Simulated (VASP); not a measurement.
# Sc2SiS (P4/mmm) in VASP: further runs

The runs below take Sc2SiS through single point, with PBE.

Program: VASP 6.6.1. These are calculated values, not measurements. Logs are shortened: lines on timing, memory, paths and dates and some standing lists are left out, and cuts for length are marked.

**1. The cell of the first run**

The structure is tetragonal, space group P4/mmm (No. 123). The conventional cell has a = 3.396 Å, b = 3.396 Å, c = 7.989 Å, α = 90.00°, β = 90.00°, γ = 90.00°. Sc (site symmetry 4mm) has 1 S at 2.44 Å and 1 Sc at 3.11 Å within 3.2 Å. Si (site symmetry 4/mmm) has 4 S at 2.40 Å within 3.2 Å. S (site symmetry 4/mmm) has 4 Si at 2.40 Å and 2 Sc at 2.44 Å within 3.2 Å.

The cell was generated, and may not be a known phase.

**2. Single point, PBE**

Contents of INCAR:

```
SYSTEM = Sc2SiS
  PREC = Accurate
  ENCUT = 500
  EDIFF = 1E-6
  ISMEAR = 0
  SIGMA = 0.1
  LREAL = .FALSE.
  LASPH = .TRUE.
  NELM = 120
  ALGO = Normal
  ISIF = 2
  LWAVE = .FALSE.
  LCHARG = .FALSE.
  GGA = PE
  NBANDS = 24
  GGA_COMPAT = .FALSE.
```

Contents of KPOINTS:

```
Automatic mesh
0
G
  4 4 4
  0 0 0
```

Contents of POSCAR:

```
Sc2SiS
1.0
    3.3962731167      0.0000000000      0.0000000000
    0.0000000000      3.3962731167      0.0000000000
    0.0000000000      0.0000000000      7.9891046482
Sc Si S
2 1 1
Direct
    0.5000000000      0.5000000000      0.8052567131
    0.5000000000      0.5000000000      0.1947432869
    0.0000000000      0.0000000000      0.5000000000
    0.5000000000      0.5000000000      0.5000000000
```

Potentials or basis: VASP PAW PBE potentials, release 64 (Sc_sv, Si, S).

Command:

```console
$ cat potpaw_PBE.64/Sc_sv/POTCAR potpaw_PBE.64/Si/POTCAR potpaw_PBE.64/S/POTCAR > POTCAR
$ mpirun -np 1 vasp_std > vasp.out
```

OUTCAR:

```text
SYSTEM = Sc2SiS
   PREC = Accurate
   ENCUT = 500
   EDIFF = 1E-6
   ISMEAR = 0
   LREAL = .FALSE.
   LASPH = .TRUE.
   NELM = 120
   ISIF = 2
   GGA = PE

 ion  position               nearest neighbor table
   1  0.500  0.500  0.805-   4 2.44   2 3.11
   2  0.500  0.500  0.195-   4 2.44   1 3.11
   3  0.000  0.000  0.500-   4 2.40   4 2.40   4 2.40   4 2.40
   4  0.500  0.500  0.500-   3 2.40   3 2.40   3 2.40   3 2.40   1 2.44   2 2.44

  LATTYP: Found a simple tetragonal cell.
 ALAT       =     3.3962731167
 C/A-ratio  =     2.3523151330

  Lattice vectors:

 A1 = (   3.3962731167,   0.0000000000,   0.0000000000)
 A2 = (   0.0000000000,   3.3962731167,   0.0000000000)
 A3 = (   0.0000000000,   0.0000000000,   7.9891046482)

Analysis of symmetry for initial positions (statically):
=====================================================================
 Subroutine PRICEL returns:
 Original cell was already a primitive cell.

 Routine SETGRP: Setting up the symmetry group for a
 simple tetragonal supercell.

 Subroutine GETGRP returns: Found 16 space group operations
 (whereof 16 operations were pure point group operations)
 out of a pool of 16 trial point group operations.

The static configuration has the point symmetry D_4h.

Analysis of symmetry for dynamics (positions and initial velocities):
=====================================================================
 Subroutine PRICEL returns:
 Original cell was already a primitive cell.

 Routine SETGRP: Setting up the symmetry group for a
 simple tetragonal supercell.

 Subroutine GETGRP returns: Found 16 space group operations
 (whereof 16 operations were pure point group operations)
 out of a pool of 16 trial point group operations.

The dynamic configuration has the point symmetry D_4h.

 Subroutine INISYM returns: Found 16 space group operations
 (whereof 16 operations are pure point group operations),
 and found     1 'primitive' translations

----------------------------------------------------------------------------------------

                                     Primitive cell

  volume of cell :      92.1517

  direct lattice vectors                    reciprocal lattice vectors
     3.396273117  0.000000000  0.000000000     0.294440396  0.000000000  0.000000000
     0.000000000  3.396273117  0.000000000     0.000000000  0.294440396  0.000000000
     0.000000000  0.000000000  7.989104648     0.000000000  0.000000000  0.125170472

  length of vectors
     3.396273117  3.396273117  7.989104648     0.294440396  0.294440396  0.125170472

  position of ions in fractional coordinates (direct lattice)
     0.500000000  0.500000000  0.805256713
     0.500000000  0.500000000  0.194743287
     0.000000000  0.000000000  0.500000000
     0.500000000  0.500000000  0.500000000

  ion indices of the primitive-cell ions
   primitive index   ion index
                 1           1
                 2           2
                 3           3
                 4           4

----------------------------------------------------------------------------------------

 KPOINTS: Automatic mesh

Automatic generation of k-mesh.
 Grid dimensions read from file:
 generate k-points for:    4    4    4

 Generating k-lattice:

  Cartesian coordinates                     Fractional coordinates (reciprocal lattice)
     0.073610099  0.000000000  0.000000000     0.250000000  0.000000000  0.000000000
     0.000000000  0.073610099  0.000000000     0.000000000  0.250000000  0.000000000
     0.000000000  0.000000000  0.031292618     0.000000000  0.000000000  0.250000000

  Length of vectors
     0.073610099  0.073610099  0.031292618

  Shift w.r.t. Gamma in fractional coordinates (k-lattice)
     0.000000000  0.000000000  0.000000000

 Subroutine IBZKPT returns following result:
 ===========================================

 Found     18 irreducible k-points:

 Following reciprocal coordinates:
            Coordinates               Weight
  0.000000  0.000000  0.000000      1.000000
  0.250000  0.000000  0.000000      4.000000
  0.500000  0.000000  0.000000      2.000000
  0.250000  0.250000  0.000000      4.000000
  0.500000  0.250000  0.000000      4.000000
  0.500000  0.500000  0.000000      1.000000
[... 10 lines left out ...]
  0.500000  0.250000  0.500000      4.000000
  0.500000  0.500000  0.500000      1.000000
   k-points           NKPTS =     18   k-points in BZ     NKDIM =     18   number of bands    NBANDS=     24
   number of dos      NEDOS =    301   number of ions     NIONS =      4
   total plane-waves  NPLWV =  47040
   dimension x,y,z NGX =    28 NGY =   28 NGZ =   60
   dimension x,y,z NGXF=    56 NGYF=   56 NGZF=  120
   ions per type =               2   1   1
   NGX,Y,Z   is equivalent  to a cutoff of  13.71, 13.71, 12.49 a.u.
   NGXF,Y,Z  is equivalent  to a cutoff of  27.41, 27.41, 24.97 a.u.
 SYSTEM =  Sc2SiS
   PREC   = accura    normal or accurate (medium, high low for compatibility)
   ISTART =      0    job   : 0-new  1-cont  2-samecut
   ICHARG =      2    charge: 1-file 2-atom 10-const
   ISPIN  =      1    spin polarized calculation?
   LNONCOLLINEAR =      F non collinear calculations
   LSORBIT =      F    spin-orbit coupling
   LASPH  =      T    aspherical Exc in radial PAW
   ENCUT  =  500.0 eV  36.75 Ry    6.06 a.u.   6.19  6.19 14.57*2*pi/ulx,y,z
   NELM   =    120;   NELMIN=  2; NELMDL= -5     # of ELM steps
   EDIFF  = 0.1E-05   stopping-criterion for ELM
   LREAL  =      F    real-space projection
   EDIFFG = 0.1E-04   stopping-criterion for IOM
   NSW    =      0    number of steps for IOM
   IBRION =     -1    ionic relax: 0-MD 1-quasi-New 2-CG
   NFREE  =      0    steps in history (QN), initial steepest desc. (CG)
   ISIF   =      2    stress and relaxation
   ISYM   =      2    0-nonsym 1-usesym 2-fastsym
   POTIM  = 0.5000    time-step for ionic-motion
   TEBEG  =    0.0;   TEEND  =   0.0 temperature during run
   PSTRESS=    0.0 pullay stress
   NELECT =      32.0000    total number of electrons
   NUPDOWN=      -1.0000    fix difference up-down
   EMIN   =  10.00;   EMAX   =-10.00  energy-range for DOS
   EFERMI =   0.00;   METHOD = LEGACY
   ISMEAR =     0;   SIGMA  =   0.10  broadening in eV -4-tet -1-fermi 0-gaus
   EFERMI_NEDOS =   21; number of points for ismear=-14 and -15
   IALGO  =     38    algorithm
   IMIX   =      4    mixing-type and parameters
     AMIX     =   0.40;   BMIX     =  1.00
     AMIX_MAG =   1.60;   BMIX_MAG =  1.00
  volume/ion in A,a.u.               =      23.04       155.47
  Fermi-wavevector in a.u.,A,eV,Ry     =   1.150687  2.174482 18.015197  1.324080
  Thomas-Fermi vector in A             =   2.287349
   LORBIT       =      0    0 simple, 1 ext, 2 COOP (PROOUT), +10 PAW based schemes
   GGA     = PE    functional components
   LHFCALC =     F    Hartree Fock is set to
   AEXX    =    0.0000 exact exchange contribution
   IVDW    =     0    specifies the selected vdW correction
   LEPSILON=     F    determine dielectric tensor
   LRPA    =     F    only Hartree local field effects (RPA)
 non-spin polarized calculation
 Gauss-broadening in eV      SIGMA  =   0.10
  energy-cutoff  :      500.00
  volume of cell :       92.15
 maximum number of plane-waves:      2374
 NGX is ok and might be reduce to    28

 number of electron      31.9999993 magnetization

 Free energy of the ion-electron system (eV)
  ---------------------------------------------------
  ext. energy  EPLUGINS =         0.00000000
  ---------------------------------------------------
  free energy    TOTEN  =       -21.39651004 eV

  energy without entropy =      -21.36412776  energy(sigma->0) =      -21.38031890

 E-fermi :   5.0530     XC(G=0):  -9.5761

 val. band max:        5.0415854243   @ k =   0.0000   0.0000   0.2500
 cond. band min:       5.0557192384   @ k =   0.2500   0.0000   0.0000
 fundamental gap:      0.0141338141
 Fermi energy:         5.0529769555

 k-point     1 :       0.0000    0.0000    0.0000
  band No.  band energies     occupation
      1     -45.1847      2.00000
      2     -45.1676      2.00000
      3     -23.9623      2.00000
      4     -23.7944      2.00000
      5     -23.7232      2.00000
      6     -23.7232      2.00000
[... 16 lines left out ...]
     23       7.0658      0.00000
     24       7.5356      0.00000

 k-point     2 :       0.2500    0.0000    0.0000
  band No.  band energies     occupation
      1     -45.1788      2.00000
      2     -45.1619      2.00000
      3     -23.9532      2.00000
      4     -23.7931      2.00000
      5     -23.7880      2.00000
      6     -23.7756      2.00000
[... 16 lines left out ...]
     23       7.0180      0.00000
     24       7.1896      0.00000

 k-point     3 :       0.5000    0.0000    0.0000
  band No.  band energies     occupation
      1     -45.1730      2.00000
      2     -45.1561      2.00000
      3     -23.9441      2.00000
      4     -23.8621      2.00000
      5     -23.8428      2.00000
      6     -23.7810      2.00000
[... 16 lines left out ...]
     23       6.9993      0.00000
     24       7.0938      0.00000

 k-point     4 :       0.2500    0.2500    0.0000
  band No.  band energies     occupation
      1     -45.1730      2.00000
      2     -45.1562      2.00000
      3     -23.9445      2.00000
      4     -23.7875      2.00000
      5     -23.7848      2.00000
      6     -23.7818      2.00000
[... 16 lines left out ...]
     23       6.5642      0.00000
     24       6.5836      0.00000

 k-point     5 :       0.5000    0.2500    0.0000
  band No.  band energies     occupation
      1     -45.1672      2.00000
      2     -45.1505      2.00000
      3     -23.9357      2.00000
      4     -23.8540      2.00000
      5     -23.8352      2.00000
      6     -23.7792      2.00000
[... 289 lines left out ...]
 k-point    16 :       0.2500    0.2500    0.5000
  band No.  band energies     occupation
      1     -45.1729      2.00000
      2     -45.1563      2.00000
      3     -23.9335      2.00000
      4     -23.7931      2.00000
      5     -23.7872      2.00000
      6     -23.7845      2.00000
[... 16 lines left out ...]
     23       7.0193      0.00000
     24       7.2231      0.00000

 k-point    17 :       0.5000    0.2500    0.5000
  band No.  band energies     occupation
      1     -45.1670      2.00000
      2     -45.1506      2.00000
      3     -23.9255      2.00000
      4     -23.8535      2.00000
      5     -23.8356      2.00000
      6     -23.7856      2.00000
[... 16 lines left out ...]
     23       7.1879      0.00000
     24       7.6736      0.00000

 k-point    18 :       0.5000    0.5000    0.5000
  band No.  band energies     occupation
      1     -45.1613      2.00000
      2     -45.1449      2.00000
      3     -23.9176      2.00000
      4     -23.8455      2.00000
      5     -23.8455      2.00000
      6     -23.8279      2.00000
[... 16 lines left out ...]
     23       6.9092      0.00000
     24       7.6794      0.00000

------------------------ aborting loop because EDIFF is reached ----------------------------------------

  FORCE on cell =-STRESS in cart. coord.  units (eV):
  Direction    XX          YY          ZZ          XY          YZ          ZX
  --------------------------------------------------------------------------------------
  -------------------------------------------------------------------------------------
  Total       -0.0123083     -0.0123083      0.1408921      0.0000000      0.0000000      0.0000000
  in kB       -0.2139953     -0.2139953      2.4495936      0.0000000      0.0000000      0.0000000
  external PRESSURE =       0.6738677 kB  Pullay stress =       0.0000000 kB

 VOLUME and BASIS-vectors are now :
 -----------------------------------------------------------------------------
  energy-cutoff  :      500.00
  volume of cell :       92.15
      direct lattice vectors                 reciprocal lattice vectors
     3.396273117  0.000000000  0.000000000     0.294440396  0.000000000  0.000000000
     0.000000000  3.396273117  0.000000000     0.000000000  0.294440396  0.000000000
     0.000000000  0.000000000  7.989104648     0.000000000  0.000000000  0.125170472

 POSITION                                       TOTAL-FORCE (eV/Angst)
 -----------------------------------------------------------------------------------
      1.69814      1.69814      6.43328         0.000000      0.000000      0.031148
      1.69814      1.69814      1.55582         0.000000     -0.000000     -0.031148
      0.00000      0.00000      3.99455         0.000000      0.000000      0.000000
      1.69814      1.69814      3.99455         0.000000      0.000000      0.000000
 -----------------------------------------------------------------------------------
    total drift:                                0.000000      0.000000      0.000000

  FREE ENERGIE OF THE ION-ELECTRON SYSTEM (eV)
  ---------------------------------------------------
  free  energy   TOTEN  =       -21.3965100378 eV

  energy  without entropy=      -21.3641277587  energy(sigma->0) =      -21.38031890
```

It took 42 s on 1 thread of Intel Xeon 8481C, shared host; peak memory 0.22 GiB.

Results:

* Free energy: -21.3965 eV
* Pressure: 0.1 GPa
* Largest force: 0.031 eV/Å
* Band gap on the k mesh: zero (bands 16 and 17 overlap by 0.40 eV)

Forces on the atoms (eV/Å):
```
Sc   0.000  0.000  0.031
Sc   0.000  0.000 -0.031
Si   0.000  0.000  0.000
S    0.000  0.000  0.000
```

Levels at points of the mesh, in eV from the Fermi level:
```
           k point  band 13  band 14  band 15  band 16  band 17  band 18  band 19  band 20
(0.00, 0.00, 0.00)    -4.92    -3.18    -2.01    -0.46     0.09     0.35     1.77     1.77
(0.50, 0.00, 0.00)    -3.00    -1.21    -0.93    -0.39    -0.19     0.20     0.53     1.67
(0.50, 0.50, 0.00)    -4.94    -1.58    -0.46    -0.22    -0.22     0.32     0.32     0.63
(0.00, 0.00, 0.50)    -4.84    -3.00    -1.20    -0.89    -0.25    -0.19     1.22     1.22
(0.50, 0.00, 0.50)    -3.02    -0.86    -0.83    -0.77     0.22     0.39     0.79     1.25
(0.50, 0.50, 0.50)    -5.07    -1.81    -0.61    -0.61     0.11     1.52     1.52     1.77
```

Caveat: the k points lie up to 0.46 Å⁻¹ apart; semilocal functionals underestimate gaps, and a narrow one can read as zero.

**3. Single point, PBE, collinear spin**

This run uses another cell than the first one, of 22.92 Å³/atom.

Contents of INCAR:

```
SYSTEM = Sc2SiS
PREC = Accurate
ENCUT = 500
EDIFF = 1E-6
ISMEAR = 0
SIGMA = 0.1
LREAL = .False.
LASPH = .True.
NELM = 200
ALGO = Normal
ISIF = 2
LWAVE = .False.
LCHARG = .False.
ISPIN = 2
MAGMOM = 1 1 0 0
LORBIT = 11
LMAXMIX = 4
GGA = PE
NBANDS = 28
GGA_COMPAT = .False.
```

Contents of KPOINTS:

```
regular mesh
0
Gamma
  6 6 2
  0 0 0
```

Contents of POSCAR:

```
Sc2SiS
1.0
    3.4104768284      0.0000000000      0.0000000000
    0.0000000000      3.4104768284      0.0000000000
    0.0000000000      0.0000000000      7.8824991695
Sc Si S
2 1 1
Direct
    0.5000000000      0.5000000000      0.8048323678
    0.5000000000      0.5000000000      0.1951676322
    0.0000000000      0.0000000000      0.5000000000
    0.5000000000      0.5000000000      0.5000000000
```

Potentials or basis: VASP PAW PBE potentials, release 64 (Sc_sv, Si, S).

Command:

```console
$ cat potpaw_PBE.64/Sc_sv/POTCAR potpaw_PBE.64/Si/POTCAR potpaw_PBE.64/S/POTCAR > POTCAR
$ mpirun -np 1 vasp_std > vasp.out
```

It took 4.2 min on 1 thread of Intel Xeon 8481C, shared host; peak memory 0.28 GiB.

The run converged. Its results:

| Property | Result |
| --- | --- |
| Free energy | -21.4813 eV |
| Pressure | 0.6 GPa |
| Largest force | 0.020 eV/Å |
| Net moment | 1.39 μB per cell |
| Site moments | Sc +0.43; Si -0.00; S -0.00 μB |
| Valence electrons inside the program's atomic spheres | Sc 9.36; Si 1.55; S 3.75 |

Forces in eV/Å, atoms in the order of the input:
```
Sc   0.000  0.000  0.020
Sc   0.000  0.000 -0.020
Si   0.000  0.000  0.000
S    0.000  0.000  0.000
```

Stress tensor (GPa, compression positive):
```
0.05 0.00 0.00
0.00 0.05 0.00
0.00 0.00 1.57
```

Levels at points of the mesh, in eV from the Fermi level:
Spin up:
```
           k point  band 14  band 15  band 16  band 17  band 18  band 19  band 20  band 21
(0.00, 0.00, 0.00)    -3.28    -2.17    -0.80    -0.26     0.31     1.72     1.72     1.78
(0.50, 0.00, 0.00)    -1.49    -1.08    -0.49    -0.46     0.20     0.60     1.67     1.70
(0.50, 0.50, 0.00)    -1.56    -0.43    -0.30    -0.30     0.22     0.22     0.58     2.47
(0.00, 0.00, 0.50)    -3.13    -1.27    -0.95    -0.56    -0.56     1.14     1.14     2.15
(0.50, 0.00, 0.50)    -1.08    -1.06    -1.00     0.22     0.40     0.76     1.18     1.41
(0.50, 0.50, 0.50)    -1.82    -0.69    -0.69     0.17     1.29     1.29     1.78     1.82
```
Spin down:
```
           k point  band 11  band 12  band 13  band 14  band 15  band 16  band 17  band 18  band 19  band 20
(0.00, 0.00, 0.00)    -5.28    -5.28    -4.88    -3.02    -1.70     0.08     0.64     0.77     1.96     1.96
(0.50, 0.00, 0.00)    -5.55    -4.13    -2.82    -0.86    -0.84    -0.34     0.27     0.38     0.69     1.89
(0.50, 0.50, 0.00)    -8.39    -7.05    -4.83    -1.47    -0.27     0.05     0.05     0.49     0.49     0.75
(0.00, 0.00, 0.50)    -5.28    -5.28    -4.81    -2.77    -0.80    -0.71     0.29     0.45     1.37     1.37
(0.50, 0.00, 0.50)    -5.70    -4.12    -2.84    -0.76    -0.52    -0.33     0.29     0.47     0.97     1.65
(0.50, 0.50, 0.50)    -8.38    -7.05    -4.98    -1.72    -0.41    -0.41     0.37     1.77     1.77     1.93
```

Caveat: the k points lie up to 0.40 Å⁻¹ apart.

The gap in the log of VASP goes by the Fermi energy; the results here count the filled bands.